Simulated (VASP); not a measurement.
# CaI (P-6m2) in VASP: a series of runs, part 2 of 2

VASP 6.6.1. Earlier steps stand in the parts before.

### Step 3. Relaxation of cell and atoms, PBE, target pressure -2 GPa, at which the enthalpy is minimised

This run uses another cell than the first one, of 34.08 Å³/atom.

Input file INCAR:

```
ALGO = Normal
EDIFF = 1E-7
EDIFFG = -0.01
ENCUT = 500
GGA = PE
GGA_COMPAT = False
IBRION = 2
ISIF = 3
ISMEAR = -1
LASPH = True
LCHARG = False
LREAL = False
LWAVE = False
NELM = 120
NELMIN = 4
NSW = 80
PREC = Accurate
PSTRESS = -20.0
SIGMA = 0.1
```

Input file KPOINTS:

```
k-points
0
Gamma
  8 8 7
```

Input file POSCAR:

```
CaI
1.0
    4.1468204600      0.0000000000      0.0000000000
   -2.0734102300      3.5912518700      0.0000000000
    0.0000000000      0.0000000000      4.5762290000
Ca I
1 1
Direct
    0.0000000000      0.0000000000      0.5000000000
    0.6666666667      0.3333333333      0.0000000000
```

Potentials or basis: VASP PAW PBE potentials, release 64 (Ca_sv, I).

Started as:

```bash
$ cat potpaw_PBE.64/Ca_sv/POTCAR potpaw_PBE.64/I/POTCAR > POTCAR
$ mpirun -np 1 vasp_std > vasp.out
```

OUTCAR:

```text
EDIFF = 1E-7
   EDIFFG = -0.01
   ENCUT = 500
   GGA = PE
   IBRION = 2
   ISIF = 3
   ISMEAR = -1
   LASPH = True
   LREAL = False
   NELM = 120
   NELMIN = 4
   NSW = 80
   PREC = Accurate
   PSTRESS = -20.0

 ion  position               nearest neighbor table
   1  0.000  0.000  0.500-   2 3.31   2 3.31   2 3.31   2 3.31   2 3.31   2 3.31
   2  0.667  0.333  0.000-   1 3.31   1 3.31   1 3.31   1 3.31   1 3.31   1 3.31

  LATTYP: Found a hexagonal cell.
 ALAT       =     4.1468204600
 C/A-ratio  =     1.1035512736

  Lattice vectors:

 A1 = (   4.1468204600,   0.0000000000,   0.0000000000)
 A2 = (  -2.0734102300,   3.5912518700,   0.0000000000)
 A3 = (   0.0000000000,   0.0000000000,   4.5762290000)

Analysis of symmetry for initial positions (statically):
=====================================================================
 Subroutine PRICEL returns:
 Original cell was already a primitive cell.

[... 418 lines left out ...]
      3     -19.0501      2.00000
      4     -19.0501      2.00000
      5     -10.0416      2.00000
      6       0.0516      2.00000
      7       1.1465      2.00000
      8       1.1465      2.00000
      9       3.0961      2.00000
     10       5.3109      0.00458
     11       6.6898      0.00000
     12       6.6898      0.00000
[... 331 lines left out ...]
 k-point    24 :       0.3750    0.0000    0.2857
  band No.  band energies     occupation
      1     -38.0956      2.00000
      2     -19.1350      2.00000
      3     -19.0843      2.00000
      4     -19.0579      2.00000
      5      -9.7015      2.00000
      6      -0.7802      2.00000
      7      -0.3596      2.00000
      8       0.7313      2.00000
      9       4.6252      1.37126
     10       5.9339      0.00001
     11       6.5125      0.00000
     12       6.8778      0.00000

 [... further k-points ...]

------------------------ aborting loop because EDIFF is reached ----------------------------------------

  FORCE on cell =-STRESS in cart. coord.  units (eV):
  Direction    XX          YY          ZZ          XY          YZ          ZX
  --------------------------------------------------------------------------------------
  -------------------------------------------------------------------------------------
  Total       -0.9577975     -0.9577975     -0.9494706      0.0000000      0.0000000      0.0000000
  in kB      -19.9809664    -19.9809665    -19.8072568      0.0000000      0.0000000      0.0000000
  external PRESSURE =       0.0769368 kB  Pullay stress =     -20.0000000 kB
[... 21 lines left out ...]
  energy  without entropy=       -5.2961386695  energy(sigma->0) =       -5.33490809

  enthalpy is  TOTEN    =        -6.3323873802 eV   P V=       -0.9587098721

 reached required accuracy - stopping structural energy minimisation
```

Wall time 55 s (1 thread of Intel Xeon 8481C, shared host); peak memory 0.21 GiB.

Results:

```
Free energy                                                : -5.3737 eV
Relaxed volume                                             : 38.40 Å³/atom
Relaxed cell                                               : a = 4.297 Å, b = 4.297 Å, c = 4.803 Å, α = 90.00°, β = 90.00°, γ = 120.00°
Space group after relaxing (to 0.1 Å)                      : P-6m2 (No. 187)
Energy change on relaxing (the run minimises the enthalpy) : +31.3 meV/atom
Ionic steps                                                : 7
Pressure after relaxing                                    : -2.0 GPa
Band gap on the k mesh                                     : zero (an odd number of electrons rules out a gap without spin polarisation)
```

The path:
```
step  energy change (eV)  largest force (eV/Å)  pressure (GPa)  volume (Å³)
   1              0.0000                0.0000           -0.08        68.15
   2              0.0171                0.0000           -1.19        72.27
   3              0.0934                0.0000           -2.31        79.04
   4              0.0662                0.0000           -2.05        77.04
   5              0.0623                0.0000           -2.00        76.73
   6              0.0623                0.0000           -2.00        76.76
   7              0.0626                0.0000           -1.99        76.80
```

Final structure:
```
Ca I
1.0
     4.29690    0.00000    0.00000
    -2.14845    3.72123    0.00000
     0.00000    0.00000    4.80315
Ca I
1 1
Direct
  0.00000 0.00000 0.50000
  0.66667 0.33333 0.00000
```

Levels at points of the mesh, in eV from the Fermi level:
| k point | band 5 | band 6 | band 7 | band 8 | band 9 | band 10 | band 11 | band 12 |
| --- | --- | --- | --- | --- | --- | --- | --- | --- |
| (0.00, 0.00, 0.00) | -14.74 | -4.65 | -3.56 | -3.56 | -1.61 | 0.61 | 1.99 | 1.99 |
| (0.50, 0.00, 0.00) | -14.38 | -5.90 | -4.46 | -3.99 | 0.03 | 0.82 | 1.83 | 1.96 |

Caveat: the cell is relaxed towards a set pressure, so the run minimises the enthalpy, not the energy; spin-orbit coupling is left out, which moves the levels of the heavy elements; an odd number of electrons without spin polarisation forces a metal; a magnetic or distorted state may lie lower.

### Step 4. Single point, PBE

This run uses another cell than the first one, of 29.11 Å³/atom.

Input file INCAR:

```
PREC = Accurate ; ENCUT = 500
EDIFF = 1E-6 ; ISMEAR = -1
SIGMA = 0.1 ; LREAL = F
LASPH = T ; NELM = 120
ALGO = Normal ; ISIF = 2
LWAVE = F ; LCHARG = T
GGA = PE ; LELF = T
LVHAR = T ; NBANDS = 16
GGA_COMPAT = F
```

Input file KPOINTS:

```
Automatic mesh
0
Gamma
  8 8 7
```

Input file POSCAR:

```
CaI
1.0
    3.9417892183      0.0000000000      0.0000000000
   -1.9708946091      3.4136895994      0.0000000000
    0.0000000000      0.0000000000      4.3267861060
Ca I
1 1
Direct
    0.0000000000      0.0000000000      0.5000000000
    0.6666666667      0.3333333333      0.0000000000
```

Started as:

```bash
$ cat potpaw_PBE.64/Ca_sv/POTCAR potpaw_PBE.64/I/POTCAR > POTCAR
$ mpirun -np 1 vasp_std > vasp.out
```

Run time: 32 s. Hardware: 1 thread of Intel Xeon 8481C, shared host; peak memory 0.19 GiB.

Results (log left out):

| Property | Result |
| --- | --- |
| Free energy | -5.3029 eV |
| Pressure | 5.1 GPa |
| Band gap on the k mesh | zero (an odd number of electrons rules out a gap without spin polarisation) |

Levels at points of the mesh, in eV from the Fermi level:
```tsv
k point	band 7	band 8	band 9	band 10	band 11	band 12
(0.00, 0.00, 0.00)	-3.60	-3.60	-1.33	0.97	2.61	2.61
(0.50, 0.00, 0.00)	-4.82	-4.19	-0.37	1.62	2.22	2.48
```

Caveat: the cell stands under pressure; spin-orbit coupling is left out, which moves the levels of the heavy elements; an odd number of electrons without spin polarisation forces a metal; a magnetic or distorted state may lie lower.

### Step 5. The runs side by side

| task | cell | gap on the mesh (eV) | pressure (GPa) |
| --- | --- | --- | --- |
| single point | a = 3.827, b = 3.827, c = 4.195 Å, angles 90.0, 90.0, 120.0°, 2 atoms | none | 10.1 |
| relaxation of cell and atoms | relaxed to -2 GPa from a = 4.147, b = 4.147, c = 4.576 Å, angles 90.0, 90.0, 120.0°, 2 atoms | none | -2.0 |
| single point | a = 3.942, b = 3.942, c = 4.327 Å, angles 90.0, 90.0, 120.0°, 2 atoms | none | 5.1 |

Alike in all rows: level PBE; potentials or basis VASP PAW PBE potentials, release 64 (Ca_sv, I); no spin polarisation; k mesh 8 × 8 × 7; cutoff (eV) 500; smearing fermi-dirac 0.1 eV.

Caveats: spin-orbit coupling is left out, which moves the levels of the heavy elements; an odd number of electrons without spin polarisation forces a metal; a magnetic or distorted state may lie lower; the cell stands under pressure (at least some runs); the cell is relaxed towards a set pressure, so the run minimises the enthalpy, not the energy (at least some runs).

Absolute energies hang on the potentials; compare differences alone.
